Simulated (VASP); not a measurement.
# BAs (F-43m) in VASP: further runs

The runs below take BAs through vibrations by perturbation theory, elastic constants, with LDA, PBE.

All numbers are computed with VASP 6.6.1; they aren't measurements. Logs are shortened: lines on timing, memory, paths and dates and some standing lists are left out, and cuts for length are marked.

## (1) The cell of the first run

The structure is cubic, space group F-43m (No. 216). The conventional cell has a = 4.777 Å, b = 4.777 Å, c = 4.777 Å, α = 90.00°, β = 90.00°, γ = 90.00°. As (site symmetry -43m) has 4 B at 2.07 Å within 2.7 Å. B (site symmetry -43m) has 4 As at 2.07 Å within 2.7 Å.

## (2) Vibrations by perturbation theory, LDA

Input file INCAR:

```
PREC = Accurate ; ENCUT = 500
EDIFF = 1E-8 ; ISMEAR = 0
SIGMA = 0.01 ; LREAL = False
LASPH = True ; NELM = 120
ALGO = Normal ; ISIF = 2
LWAVE = False ; LCHARG = False
GGA = CA ; NBANDS = 11
IBRION = 8 ; NSW = 1
LEPSILON = True ; GGA_COMPAT = False
```

Input file KPOINTS:

```
regular mesh
0
Gamma
  7 7 7
```

Input file POSCAR:

```
BAs
1.0
    0.0000000000      2.3885000000      2.3885000000
    2.3885000000      0.0000000000      2.3885000000
    2.3885000000      2.3885000000      0.0000000000
As B
1 1
Direct
    0.7500000000      0.7500000000      0.7500000000
    0.0000000000      0.0000000000      0.0000000000
```

Potentials or basis: VASP PAW LDA potentials, release 64 (As, B).

Command:

```sh
> cat potpaw_LDA.64/As/POTCAR potpaw_LDA.64/B/POTCAR > POTCAR
> mpirun -np 1 vasp_std > vasp.out
```

OUTCAR:

```text
PREC = Accurate
   ENCUT = 500
   EDIFF = 1E-8
   ISMEAR = 0
   LREAL = False
   LASPH = True
   NELM = 120
   ISIF = 2
   GGA = CA
   IBRION = 8
   NSW = 1
   LEPSILON = True

 ion  position               nearest neighbor table
   1  0.750  0.750  0.750-   2 2.07   2 2.07   2 2.07   2 2.07
   2  0.000  0.000  0.000-   1 2.07   1 2.07   1 2.07   1 2.07

  LATTYP: Found a face centered cubic cell.
 ALAT       =     4.7770000000

  Lattice vectors:

 A1 = (   0.0000000000,   2.3885000000,   2.3885000000)
 A2 = (   2.3885000000,   0.0000000000,   2.3885000000)
 A3 = (   2.3885000000,   2.3885000000,   0.0000000000)

Analysis of symmetry for initial positions (statically):
=====================================================================
 Subroutine PRICEL returns:
 Original cell was already a primitive cell.

 Routine SETGRP: Setting up the symmetry group for a
 face centered cubic supercell.

 Subroutine GETGRP returns: Found 24 space group operations
 (whereof 24 operations were pure point group operations)
 out of a pool of 48 trial point group operations.

The static configuration has the point symmetry T_d .

Analysis of symmetry for dynamics (positions and initial velocities):
=====================================================================
 Subroutine PRICEL returns:
 Original cell was already a primitive cell.

 Routine SETGRP: Setting up the symmetry group for a
 face centered cubic supercell.

 Subroutine GETGRP returns: Found 24 space group operations
 (whereof 24 operations were pure point group operations)
 out of a pool of 48 trial point group operations.

The dynamic configuration has the point symmetry T_d .

 Subroutine INISYM returns: Found 24 space group operations
 (whereof 24 operations are pure point group operations),
 and found     1 'primitive' translations

----------------------------------------------------------------------------------------

                                     Primitive cell

[... 505 lines left out ...]
 ------------------------------------------------------
          10.520447    -0.000000     0.000000
           0.000000    10.520447    -0.000000
          -0.000000     0.000000    10.520447
 ------------------------------------------------------

 PIEZOELECTRIC TENSOR (including local field effects)  for field in x, y, z        (e  Angst)
          XX          YY          ZZ          XY          YZ          ZX
  --------------------------------------------------------------------------------
  x     0.00000     0.00000     0.00000     0.00000    -0.11469     0.00000
  y     0.00000     0.00000    -0.00000     0.00000     0.00000    -0.11469
  z     0.00000     0.00000     0.00000    -0.11469     0.00000     0.00000

 PIEZOELECTRIC TENSOR (including local field effects)  for field in x, y, z        (C/m^2)
          XX          YY          ZZ          XY          YZ          ZX
  --------------------------------------------------------------------------------
  x     0.00000     0.00000     0.00000     0.00000    -0.06742     0.00000
  y     0.00000     0.00000    -0.00000     0.00000     0.00000    -0.06742
  z     0.00000     0.00000     0.00000    -0.06742     0.00000     0.00000

 BORN EFFECTIVE CHARGES (including local field effects) (in |e|, cummulative output)
 ---------------------------------------------------------------------------------
 ion    1
    1     0.47997     0.00000     0.00000
    2     0.00000     0.47997     0.00000
    3     0.00000     0.00000     0.47997
 ion    2
    1    -0.47997     0.00000     0.00000
    2     0.00000    -0.47997     0.00000
    3     0.00000     0.00000    -0.47997

 INTERNAL STRAIN TENSOR FOR ION    2 for displacements in x,y,z  (eV/Angst):
          X           Y           Z          XY          YZ          ZX
  --------------------------------------------------------------------------------
  x    -0.00000     0.00000     0.00000     0.00000    -6.71169     0.00000
  y     0.00000     0.00000     0.00000     0.00000     0.00000    -6.71169
  z     0.00000     0.00000    -0.00000    -6.71169     0.00000     0.00000

 SECOND DERIVATIVES (NOT SYMMETRIZED)
 ------------------------------------
               1X          1Y          1Z          2X          2Y          2Z
  1X   -16.335579    0.000000    0.000000   16.335579    0.000000    0.000000
  1Y     0.000000  -16.335579    0.000000    0.000000   16.335579    0.000000
  1Z     0.000000    0.000000  -16.335579    0.000000    0.000000   16.335579
  2X    16.340328    0.000000    0.000000  -16.340328    0.000000    0.000000
  2Y     0.000000   16.340328    0.000000    0.000000  -16.340328    0.000000
  2Z     0.000000    0.000000   16.340328    0.000000    0.000000  -16.340328

 Eigenvectors and eigenvalues of the dynamical matrix
 ----------------------------------------------------

   1 f  =   20.559358 THz   129.178255 2PiTHz  685.786357 cm-1    85.026633 meV
             X         Y         Z           dx          dy          dz
      3.582750  3.582750  3.582750     0.000000    0.355062    0.000000
      0.000000  0.000000  0.000000     0.000000   -0.934843    0.000000
[... 21 lines left out ...]
   6 f/i=    0.000992 THz     0.006231 2PiTHz    0.033080 cm-1     0.004101 meV
             X         Y         Z           dx          dy          dz
      3.582750  3.582750  3.582750     0.000000    0.000000    0.934843
      0.000000  0.000000  0.000000     0.000000    0.000000    0.355062

--------------------------------------------------------------------------------------------------------

 MACROSCOPIC STATIC DIELECTRIC TENSOR IONIC CONTRIBUTION
 ------------------------------------------------------
           0.093625     0.000000     0.000000
           0.000000     0.093625     0.000000
           0.000000     0.000000     0.093625
 ------------------------------------------------------

 ELASTIC MODULI CONTR FROM IONIC RELAXATION (kBar)
 Direction    XX          YY          ZZ          XY          YZ          ZX
 --------------------------------------------------------------------------------
 XX          -0.0000      0.0000     -0.0000     -0.0000     -0.0000     -0.0000
 YY           0.0000     -0.0000     -0.0000     -0.0000     -0.0000      0.0000
 ZZ          -0.0000     -0.0000     -0.0000     -0.0000     -0.0000     -0.0000
 XY          -0.0000     -0.0000     -0.0000   -154.4874      0.0000      0.0000
 YZ          -0.0000     -0.0000     -0.0000      0.0000   -154.4874      0.0000
 ZX          -0.0000      0.0000     -0.0000      0.0000      0.0000   -154.4874
 --------------------------------------------------------------------------------

 PIEZOELECTRIC TENSOR IONIC CONTR  for field in x, y, z        (C/m^2)
          XX          YY          ZZ          XY          YZ          ZX
  --------------------------------------------------------------------------------
  x     0.00000     0.00000     0.00000     0.00000     0.11317     0.00000
  y     0.00000    -0.00000     0.00000     0.00000     0.00000     0.11317
  z     0.00000     0.00000     0.00000     0.11317     0.00000     0.00000
```

OSZICAR:

```text
N       E                     dE             d eps       ncg     rms          rms(c)
DAV:   1     0.105475799689E+02    0.10548E+02   -0.37916E+03   440   0.621E+02
DAV:   2    -0.128706419357E+02   -0.23418E+02   -0.22234E+02   564   0.101E+02
DAV:   3    -0.136371393761E+02   -0.76650E+00   -0.76520E+00   563   0.176E+01
DAV:   4    -0.136391933363E+02   -0.20540E-02   -0.20539E-02   491   0.104E+00
[... 133 lines left out ...]
RMM:   6    -0.407607478213E-01    0.12298E-05    0.16980E-06  2391   0.485E-04    0.266E-04
RMM:   7    -0.407602005583E-01    0.54726E-06    0.59714E-07  2443   0.213E-04    0.479E-05
RMM:   8    -0.407603462767E-01   -0.14572E-06   -0.21579E-08  2451   0.292E-05    0.110E-05
RMM:   9    -0.407603066466E-01    0.39630E-07   -0.48054E-08  2534   0.929E-06    0.183E-06
RMM:  10    -0.407603019662E-01    0.46805E-08    0.33504E-09  2159   0.140E-06    0.312E-07
 Linear response finished
```

stdout:

```text
POSCAR found type information on POSCAR AsB
 POSCAR found :  2 types and       2 ions
 scaLAPACK will be used
 LDA part: xc-table for (Slater(with rela. corr.)+CA(PZ))
 , standard interpolation
 POSCAR, INCAR and KPOINTS ok, starting setup
 FFT: planning ... GRIDC
 FFT: planning ... GRID_SOFT
 FFT: planning ... GRID
[... 24 lines left out ...]
 Linear response to external field, progress :
  Direction:   3
 dielectric tensor                  component  3 :     2.373     2.454    10.520
 Linear response DOF=           2
 Linear response progress:
 first order change of Fermi-energy   0.15742E-03
 force on displaced ion       1 direction 1 : -16.336   0.000   0.000
 Born effective charge ion    1 direction 1 :   0.381   0.000   0.000
 Linear response progress:
 first order change of Fermi-energy  -0.50594E-05
 force on displaced ion       2 direction 1 : -16.340  -0.000  -0.000
 Born effective charge ion    2 direction 1 :  -0.585   0.000   0.000
 Born effective charges drift removed
 Linear response finished
```

Wall time 3 min (1 thread of Intel Xeon Platinum 8259CL at 2.50GHz (Skylake/Cascade Lake), shared host); peak memory 0.19 GiB.

What came out:

```yaml
Electronic_dielectric_tensor_diagonal: 10.52
Born_charges_mean_of_the_diagonal: As +0.48; B -0.48 e
Highest_phonon_frequency_at_Γ_LO-TO_splitting_left_out: 686 cm⁻¹
```

Phonon frequencies in cm⁻¹ (negative: imaginary):
```
              q point        frequencies
(0.000, 0.000, 0.000)  0 0 0 686 686 686
```

Electronic dielectric tensor:
```
10.52  0.00  0.00
 0.00 10.52  0.00
 0.00  0.00 10.52
```

Born effective charge tensors (e):
atom 1, As
```
0.48 0.00 0.00
0.00 0.48 0.00
0.00 0.00 0.48
```
atom 2, B
```
-0.48  0.00  0.00
 0.00 -0.48  0.00
 0.00  0.00 -0.48
```

Caveat: the cell stands under pressure or tension, which shifts response properties.

## (3) Elastic constants, LDA

Input file INCAR:

```
PREC = Accurate ; ENCUT = 500
EDIFF = 1E-8 ; ISMEAR = 0
SIGMA = 0.01 ; LREAL = F
LASPH = T ; NELM = 120
ALGO = Normal ; ISIF = 3
LWAVE = F ; LCHARG = F
GGA = CA ; IBRION = 6
NFREE = 2 ; POTIM = 0.015
NSW = 1 ; GGA_COMPAT = F
```

KPOINTS is that of step 2.

POSCAR is that of step 2.

Potentials or basis: VASP PAW LDA potentials, release 64 (As, B).

Command:

```sh
> cat potpaw_LDA.64/As/POTCAR potpaw_LDA.64/B/POTCAR > POTCAR
> mpirun -np 1 vasp_std > vasp.out
```

OUTCAR:

```text
PREC = Accurate
   ENCUT = 500
   EDIFF = 1E-8
   ISMEAR = 0
   LREAL = F
   LASPH = T
   NELM = 120
   ISIF = 3
   GGA = CA
   IBRION = 6
   NFREE = 2
   POTIM = 0.015
   NSW = 1

 ion  position               nearest neighbor table
   1  0.750  0.750  0.750-   2 2.07   2 2.07   2 2.07   2 2.07
   2  0.000  0.000  0.000-   1 2.07   1 2.07   1 2.07   1 2.07

  LATTYP: Found a face centered cubic cell.
 ALAT       =     4.7770000000

  Lattice vectors:

 A1 = (   0.0000000000,   2.3885000000,   2.3885000000)
 A2 = (   2.3885000000,   0.0000000000,   2.3885000000)
 A3 = (   2.3885000000,   2.3885000000,   0.0000000000)

Analysis of symmetry for initial positions (statically):
=====================================================================
[... 682 lines left out ...]
  x     0.00000     0.00000     0.00000     0.00000     6.77649     0.00000
  y     0.00000     0.00000     0.00000     0.00000     0.00000     6.77649
  z     0.00000     0.00000     0.00000     6.77649     0.00000     0.00000

 INTERNAL STRAIN TENSOR FOR ION    2 for displacements in x,y,z  (eV/Angst):
          X           Y           Z          XY          YZ          ZX
  --------------------------------------------------------------------------------
  x     0.00000     0.00000     0.00000     0.00000    -6.78489     0.00000
  y     0.00000     0.00000     0.00000     0.00000     0.00000    -6.78489
  z     0.00000     0.00000     0.00000    -6.78489     0.00000     0.00000

 Eigenvectors and eigenvalues of the dynamical matrix
 ----------------------------------------------------

   1 f  =   20.550346 THz   129.121635 2PiTHz  685.485771 cm-1    84.989366 meV
             X         Y         Z           dx          dy          dz
      3.582750  3.582750  3.582750     0.000000    0.355106    0.000000
      0.000000  0.000000  0.000000     0.000000   -0.934826    0.000000
[... 21 lines left out ...]
   6 f/i=    0.000009 THz     0.000056 2PiTHz    0.000296 cm-1     0.000037 meV
             X         Y         Z           dx          dy          dz
      3.582750  3.582750  3.582750     0.000000   -0.934826    0.000000
      0.000000  0.000000  0.000000     0.000000   -0.355106    0.000000

--------------------------------------------------------------------------------------------------------

 ELASTIC MODULI CONTR FROM IONIC RELAXATION (kBar)
 Direction    XX          YY          ZZ          XY          YZ          ZX
 --------------------------------------------------------------------------------
 XX          -0.0000     -0.0000     -0.0000      0.0000      0.0000      0.0000
 YY          -0.0000     -0.0000      0.0000      0.0000      0.0000      0.0000
 ZZ          -0.0000      0.0000     -0.0000      0.0000      0.0000     -0.0000
 XY           0.0000      0.0000      0.0000   -165.5727     -0.0000      0.0000
 YZ           0.0000      0.0000      0.0000     -0.0000   -165.5727      0.0000
 ZX           0.0000      0.0000     -0.0000      0.0000      0.0000   -165.5727
 --------------------------------------------------------------------------------

 TOTAL ELASTIC MODULI (kBar)
 Direction    XX          YY          ZZ          XY          YZ          ZX
 --------------------------------------------------------------------------------
 XX        2755.9342    690.1852    690.1852     -0.0000     -0.0000      0.0000
 YY         690.1852   2755.9342    690.1852     -0.0000     -0.0000      0.0000
 ZZ         690.1852    690.1852   2755.9342     -0.0000     -0.0000     -0.0000
 XY          -0.0000     -0.0000     -0.0000   1478.5499     -0.0000      0.0000
 YZ          -0.0000     -0.0000     -0.0000     -0.0000   1478.5499      0.0000
 ZX           0.0000      0.0000     -0.0000      0.0000      0.0000   1478.5499
 --------------------------------------------------------------------------------
```

Wall time 3.9 min (1 thread of Intel Xeon Platinum 8259CL at 2.50GHz (Skylake/Cascade Lake), shared host); peak memory 0.19 GiB.

What came out:

```yaml
Elastic_constants_C11_C12_C44: 273, 66, 148 GPa
Voigt_bulk_modulus: 135 GPa
Highest_phonon_frequency_at_Γ_LO-TO_splitting_left_out: 685 cm⁻¹
```

Phonon frequencies in cm⁻¹ (negative: imaginary):
```tsv
q point	frequencies
(0.000, 0.000, 0.000)	0 0 0 685 685 685
```

Elastic tensor in Voigt notation (GPa, in the Cartesian axes of the cell as first typed):
```
273  66  66   0   0   0
 66 273  66   0   0   0
 66  66 273   0   0   0
  0   0   0 148   0   0
  0   0   0   0 148   0
  0   0   0   0   0 148
```

Clamped-ion elastic tensor (GPa):
```
273  66  66   0   0   0
 66 273  66   0   0   0
 66  66 273   0   0   0
  0   0   0 164   0   0
  0   0   0   0 164   0
  0   0   0   0   0 164
```

On the elastic constants: the cell is under a tension of 3.1 GPa (a pressure of −3.1 GPa), the mean of the first three numbers on the first "in kB" line of OUTCAR. By convention, VASP's IBRION = 6 tables give the curvature of the energy in logarithmic strain, while the moduli and stability follow from the slopes of stress against strain. In a stressed cell the two differ by the pressure in the nine constants of the upper-left block (C11, C12, …, C33). So 3.1 GPa was taken from those nine, and the others, such as C44, are unchanged. That makes C11 273 GPa in place of 276, and the Voigt bulk modulus 135 GPa in place of 138. The table in the OUTCAR excerpt is as VASP printed it.

Caveat: the cell is under stress, which shifts elastic constants.

## (4) Elastic constants, PBE

Input file INCAR:

```
SYSTEM = BAs
PREC = Accurate
ENCUT = 600
EDIFF = 1E-8
ISMEAR = -1
SIGMA = 0.05
LREAL = .False.
LASPH = .True.
NELM = 100
ALGO = Normal
ISIF = 3
LWAVE = .False.
LCHARG = .True.
GGA = PE
IBRION = 6
NFREE = 2
POTIM = 0.015
NSW = 1
```

Input file KPOINTS:

```
regular mesh
0
Gamma
  7 7 7
  0 0 0
```

POSCAR is that of step 3.

Potentials or basis: VASP PAW PBE potentials, release 64 (As, B).

Command:

```sh
> cat potpaw_PBE.64/As/POTCAR potpaw_PBE.64/B/POTCAR > POTCAR
> mpirun -np 1 vasp_std > vasp.out
```

Run time: 5 min. Hardware: 1 thread of Intel Xeon 8259CL, shared host; peak memory 0.21 GiB.

It converged, with:

| Property | Result |
| --- | --- |
| Elastic constants C11, C12, C44 | 283, 78, 151 GPa |
| Voigt bulk modulus | 146 GPa |
| Highest phonon frequency at Γ, LO-TO splitting left out | 697 cm⁻¹ |

Phonon frequencies in cm⁻¹ (negative: imaginary):
```tsv
q point	frequencies
(0.000, 0.000, 0.000)	0 0 0 697 697 697
```

Elastic tensor in Voigt notation (GPa, in the Cartesian axes of the cell as first typed):
```
283  78  78   0   0   0
 78 283  78   0   0   0
 78  78 283   0   0   0
  0   0   0 151   0   0
  0   0   0   0 151   0
  0   0   0   0   0 151
```

Clamped-ion elastic tensor (GPa):
```
283  78  78   0   0   0
 78 283  78   0   0   0
 78  78 283   0   0   0
  0   0   0 171   0   0
  0   0   0   0 171   0
  0   0   0   0   0 171
```

On the elastic constants: here the cell is under a pressure of 3.4 GPa, so 3.4 GPa was added to the nine constants of the upper-left block (C11, C12, …, C33). That makes C11 283 GPa in place of 280, and the Voigt bulk modulus 146 GPa in place of 143.

Caveat: the cell is under stress, which shifts elastic constants.
